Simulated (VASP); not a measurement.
# Rh (Fm-3m) in VASP: further runs, part 2 of 2

VASP 6.6.1.

**3. Single point, revPBE, collinear spin, ferromagnetic start (14.81 Å³/atom)**

This run uses another cell than the first one, of 14.81 Å³/atom.

File INCAR:

```
SYSTEM = Rh
PREC = Accurate
ENCUT = 520
EDIFF = 1E-6
ISMEAR = -1
SIGMA = 0.05
LREAL = .False.
LASPH = .True.
NELM = 150
ALGO = Normal
ISIF = 2
LWAVE = .False.
LCHARG = .True.
ISPIN = 2
MAGMOM = 1
LORBIT = 11
LMAXMIX = 4
GGA = RE
LELF = .True.
LVHAR = .True.
NBANDS = 18
```

File KPOINTS:

```
Automatic mesh
0
Gamma
  23 23 23
  0 0 0
```

File POSCAR:

```
Rh
1.0
    0.0000000000      1.9489157713      1.9489157713
    1.9489157713      0.0000000000      1.9489157713
    1.9489157713      1.9489157713      0.0000000000
Rh
1
Direct
    0.0000000000      0.0000000000      0.0000000000
```

Potentials or basis: VASP PAW PBE potentials, release 64 (Rh_pv).

Command:

```console
$ cat potpaw_PBE.64/Rh_pv/POTCAR > POTCAR
$ mpirun -np 1 vasp_std > vasp.out
```

OUTCAR:

```text
SYSTEM = Rh
   PREC = Accurate
   ENCUT = 520
   EDIFF = 1E-6
   ISMEAR = -1
   LREAL = .False.
   LASPH = .True.
   NELM = 150
   ISIF = 2
   ISPIN = 2
   LORBIT = 11
   GGA = RE

 ion  position               nearest neighbor table
   1  0.000  0.000  0.000-

  LATTYP: Found a face centered cubic cell.
 ALAT       =     3.8978315426

  Lattice vectors:

 A1 = (   0.0000000000,   1.9489157713,   1.9489157713)
 A2 = (   1.9489157713,   0.0000000000,   1.9489157713)
[... 1217 lines left out ...]
  -------------------------------------------------------------------------------------
  Total       -0.7907657     -0.7907657     -0.7907657     -0.0000000     -0.0000000      0.0000000
  in kB      -85.5754532    -85.5754532    -85.5754532     -0.0000000     -0.0000000      0.0000000
  external PRESSURE =     -85.5754532 kB  Pullay stress =       0.0000000 kB

 VOLUME and BASIS-vectors are now :
 -----------------------------------------------------------------------------
  energy-cutoff  :      520.00
  volume of cell :       14.81
      direct lattice vectors                 reciprocal lattice vectors
     0.000000000  1.948915771  1.948915771    -0.256552904  0.256552904  0.256552904
     1.948915771  0.000000000  1.948915771     0.256552904 -0.256552904  0.256552904
     1.948915771  1.948915771  0.000000000     0.256552904  0.256552904 -0.256552904

 POSITION                                       TOTAL-FORCE (eV/Angst)
 -----------------------------------------------------------------------------------
      0.00000      0.00000      0.00000         0.000000      0.000000      0.000000
 -----------------------------------------------------------------------------------
    total drift:                                0.000000     -0.000000      0.000000

  FREE ENERGIE OF THE ION-ELECTRON SYSTEM (eV)
  ---------------------------------------------------
  free  energy   TOTEN  =        -6.7404785189 eV

  energy  without entropy=       -6.7284109601  energy(sigma->0) =       -6.73444474

 total charge

# of ion       s       p       d       tot
------------------------------------------
    1        0.385   6.254   7.029  13.669

 magnetization (x)

# of ion       s       p       d       tot
------------------------------------------
    1       -0.000  -0.000   0.000   0.000
```

OSZICAR:

```text
N       E                     dE             d eps       ncg     rms          rms(c)
DAV:   1     0.133982066905E+03    0.13398E+03   -0.82505E+03 26442   0.914E+02
DAV:   2    -0.452532058187E+01   -0.13851E+03   -0.13092E+03 27974   0.294E+02
DAV:   3    -0.710753728779E+01   -0.25822E+01   -0.25674E+01 29920   0.425E+01
DAV:   4    -0.711670752821E+01   -0.91702E-02   -0.91694E-02 28958   0.257E+00
DAV:   5    -0.711676548026E+01   -0.57952E-04   -0.57951E-04 28596   0.182E-01    0.874E+00
DAV:   6    -0.674391266162E+01    0.37285E+00   -0.50667E-01 27300   0.951E+00    0.292E+00
DAV:   7    -0.674122804306E+01    0.26846E-02   -0.16117E-02 28072   0.132E+00    0.155E+00
DAV:   8    -0.674018323783E+01    0.10448E-02   -0.20302E-03 28510   0.505E-01    0.861E-01
DAV:   9    -0.674036769939E+01   -0.18446E-03   -0.72517E-04 27760   0.287E-01    0.129E-01
DAV:  10    -0.674044348216E+01   -0.75783E-04   -0.39136E-05 28380   0.667E-02    0.628E-02
DAV:  11    -0.674047674064E+01   -0.33258E-04   -0.12711E-05 27590   0.407E-02    0.113E-02
DAV:  12    -0.674047858779E+01   -0.18471E-05   -0.81844E-07 23044   0.907E-03    0.351E-03
DAV:  13    -0.674047851886E+01    0.68933E-07   -0.85238E-08 14064   0.292E-03
   1 F= -.67404785E+01 E0= -.67344447E+01  d E =-.120676E-01  mag=    -0.0000
```

stdout:

```text
POSCAR found type information on POSCAR Rh
 POSCAR found :  1 types and       1 ions
 scaLAPACK will be used
 -----------------------------------------------------------------------------
|                                                                             |
|                                                                             |
|     You enforced a specific xc type in the INCAR file but a different       |
|     I HOPE YOU KNOW WHAT YOU ARE DOING!                                     |
|                                                                             |
 -----------------------------------------------------------------------------

 LDA part: xc-table for (Slater+PW92), standard interpolation
 POSCAR, INCAR and KPOINTS ok, starting setup
 FFT: planning ... GRIDC
 FFT: planning ... GRID_SOFT
 FFT: planning ... GRID
 WAVECAR not read
 entering main loop
```

It took 76 s on 1 thread of Intel Xeon Platinum 8559C (Emerald Rapids), shared host; peak memory 0.24 GiB.

Results:

| Property | Result |
| --- | --- |
| Free energy | -6.7405 eV |
| Pressure | -8.6 GPa |
| Net moment | 0.00 μB per cell |
| Valence electrons inside the program's atomic spheres | Rh 13.67 |

Levels at points of the mesh, in eV from the Fermi level:
Spin up:
```csv
k point,band 3,band 4,band 5,band 6,band 7,band 8,band 9,band 10,band 11,band 12
"(0.00, 0.00, 0.00)",-46.25,-7.39,-2.73,-2.73,-2.73,-0.89,-0.89,16.03,20.81,21.09
```
Spin down:
| k point | band 3 | band 4 | band 5 | band 6 | band 7 | band 8 | band 9 | band 10 | band 11 | band 12 |
| --- | --- | --- | --- | --- | --- | --- | --- | --- | --- | --- |
| (0.00, 0.00, 0.00) | -46.25 | -7.39 | -2.73 | -2.73 | -2.73 | -0.88 | -0.88 | 16.03 | 20.81 | 21.09 |

Caveat: the cell stands under tension; the PAW data sets were made with another functional, which shifts forces and pressure a little.

**4. Single point, revPBE, collinear spin, ferromagnetic start (15.37 Å³/atom)**

This run uses another cell than the first one, of 15.37 Å³/atom.

File INCAR:

```
PREC = Accurate
ENCUT = 520
EDIFF = 1E-7
ISMEAR = -1
SIGMA = 0.05
LREAL = F
LASPH = T
NELM = 150
ALGO = Normal
ISIF = 2
LWAVE = F
LCHARG = F
ISPIN = 2
MAGMOM = 1
LORBIT = 11
LMAXMIX = 4
GGA = RE
NBANDS = 18
```

File KPOINTS:

```
Automatic mesh
0
Gamma
  23 23 23
```

File POSCAR:

```
Rh
1.0
    0.0000000000      1.9735882104      1.9735882104
    1.9735882104      0.0000000000      1.9735882104
    1.9735882104      1.9735882104      0.0000000000
Rh
1
Direct
    0.0000000000      0.0000000000      0.0000000000
```

Command:

```console
$ cat potpaw_PBE.64/Rh_pv/POTCAR > POTCAR
$ mpirun -np 1 vasp_std > vasp.out
```

It took 80 s on 1 thread of Intel Xeon Platinum 8559C (Emerald Rapids), shared host; peak memory 0.26 GiB.

Results (log left out):

```yaml
Free_energy: -6.6982 eV
Pressure: -15.2 GPa
Net_moment: 0.00 μB per cell
Valence_electrons_inside_the_program's_atomic_spheres: Rh 13.61
```

Levels at points of the mesh, in eV from the Fermi level:
Spin up:
| k point | band 3 | band 4 | band 5 | band 6 | band 7 | band 8 | band 9 | band 10 | band 11 | band 12 |
| --- | --- | --- | --- | --- | --- | --- | --- | --- | --- | --- |
| (0.00, 0.00, 0.00) | -46.18 | -7.12 | -2.58 | -2.58 | -2.58 | -0.84 | -0.84 | 16.02 | 20.88 | 20.88 |
Spin down:
| k point | band 3 | band 4 | band 5 | band 6 | band 7 | band 8 | band 9 | band 10 | band 11 | band 12 |
| --- | --- | --- | --- | --- | --- | --- | --- | --- | --- | --- |
| (0.00, 0.00, 0.00) | -46.18 | -7.12 | -2.58 | -2.58 | -2.58 | -0.84 | -0.84 | 16.02 | 20.88 | 20.88 |

Caveat: the cell stands under tension; the PAW data sets were made with another functional, which shifts forces and pressure a little.

**5. Summary**

| cell | gap on the mesh (eV) | pressure (GPa) | moment (μB) |
| --- | --- | --- | --- |
| a = 2.720 Å, angles 60.0°, 1 atom | none | 0.1 | 0.00 |
| a = 2.756 Å, angles 60.0°, 1 atom | none | -8.6 | 0.00 |
| a = 2.791 Å, angles 60.0°, 1 atom | none | -15.2 | 0.00 |

Alike in all rows: task single point; level revPBE; potentials or basis VASP PAW PBE potentials, release 64 (Rh_pv); spin collinear, ferromagnetic start; k mesh 23 × 23 × 23; cutoff (eV) 520; smearing fermi-dirac 0.05 eV.

Caveats: the PAW data sets were made with another functional, which shifts forces and pressure a little; the cell stands under tension (at least some runs).

Absolute energies hang on the potentials; compare differences alone.
